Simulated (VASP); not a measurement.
Write the native input for VASP 6.6.1 that does the following.

* Task: single point
* Functional: PBE
* Potentials or basis: VASP PAW PBE potentials, release 64 (B, P)
* Cutoff: 520 eV
* k mesh: 6 × 6 × 6
* Occupations: gaussian, width 0.01 eV
* Spin: no spin polarisation
* Dipole correction: no
* Further INCAR settings: ALGO = Normal; EDIFF = 1e-07; NBANDS = 11

The structure of BP lies in POSCAR:

```
BP
1.0
    0.0170123676      2.2683156840      2.2683156840
    2.2683156840      0.0170123676      2.2683156840
    2.2853280516      2.2853280516      0.0000000000
B P
1 1
Direct
    0.0005778861      0.0005778861     -0.0005778861
    0.2494221139      0.2494221139      0.2505778861
```

This cell differs from its parent crystal: shear xy strain +1.5%.

The input as run:

INCAR

```
PREC = Accurate
ENCUT = 520
EDIFF = 1E-7
ISMEAR = 0
SIGMA = 0.01
LREAL = False
LASPH = True
NELM = 60
ALGO = Normal
ISIF = 2
LWAVE = False
LCHARG = False
GGA = PE
NBANDS = 11
```

KPOINTS

```
Automatic mesh
0
Gamma
  6 6 6
```

Potentials or basis: VASP PAW PBE potentials, release 64 (B, P).

Launch:

```sh
$ cat potpaw_PBE.64/B/POTCAR potpaw_PBE.64/P/POTCAR > POTCAR
$ mpirun -np 1 vasp_std > vasp.out
```

Results of the run:

```
Pressure               : 1.2 GPa
Largest force          : 0.007 eV/Å
Band gap on the k mesh : 1.20 eV, indirect (least direct gap 3.21 eV)
```

Caveat: the cell differs from its parent crystal (shear xy strain +1.5%).

Run time: 4.5 s on 1 thread of Intel(R) Xeon(R) 6975P-C (Granite Rapids) (shared host), peak memory 0.13 GiB.
